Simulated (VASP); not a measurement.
A run of VASP 6.6.1 is set up as follows.

Contents of INCAR:

```
SYSTEM = RbPd4N3
PREC = Accurate
ENCUT = 600
EDIFF = 1E-6
ISMEAR = 0
SIGMA = 0.15
LREAL = .FALSE.
LASPH = .TRUE.
NELM = 120
ALGO = Normal
ISIF = 2
LWAVE = .FALSE.
LCHARG = .TRUE.
GGA = PE
LELF = .TRUE.
LVHAR = .TRUE.
NBANDS = 42
GGA_COMPAT = .FALSE.
```

File KPOINTS:

```
regular mesh
0
G
  4 4 2
  0 0 0
```

File POSCAR:

```
RbPd4N3
1.0
    3.0766072205      0.0000000000      0.0000000000
   -1.5383036102      2.6644200104      0.0000000000
    0.0000000000      0.0000000000     13.8923243375
Rb Pd N
1 4 3
Direct
    0.6666666667      0.3333333333      0.0000000000
    0.0000000000      0.0000000000      0.2058533449
    0.0000000000      0.0000000000      0.5972101320
    0.0000000000      0.0000000000      0.4027898680
    0.0000000000      0.0000000000      0.7941466551
    0.6666666667      0.3333333333      0.5000000000
    0.3333333333      0.6666666667      0.3209797695
    0.3333333333      0.6666666667      0.6790202305
```

Potentials or basis: VASP PAW PBE potentials, release 64 (Rb_sv, Pd, N).

Launch:

```console
$ cat potpaw_PBE.64/Rb_sv/POTCAR potpaw_PBE.64/Pd/POTCAR potpaw_PBE.64/N/POTCAR > POTCAR
$ mpirun -np 1 vasp_std > vasp.out
```

Question: What does it give for the band gap on the k mesh?

Answer: Zero (bands 32 and 33 overlap by 0.30 eV).

Question: Estimate the largest force.

Answer: 0.055 eV/Å.

Question: What does it give for the pressure?

Answer: -0.3 GPa.

Forces on the atoms (eV/Å):
```
Rb   0.000  0.000  0.000
Pd   0.000  0.000  0.055
Pd   0.000  0.000 -0.045
Pd   0.000  0.000  0.045
Pd   0.000  0.000 -0.055
N    0.000  0.000  0.000
N    0.000  0.000 -0.025
N    0.000  0.000  0.025
```

Caveat: the k points lie up to 0.59 Å⁻¹ apart.

Time and hardware: the PBE single point behind this (8 atoms in its input) took 2 min (wall time) on one MPI rank of Intel Xeon (Emerald Rapids). The host was shared with other jobs, which can slow a run.
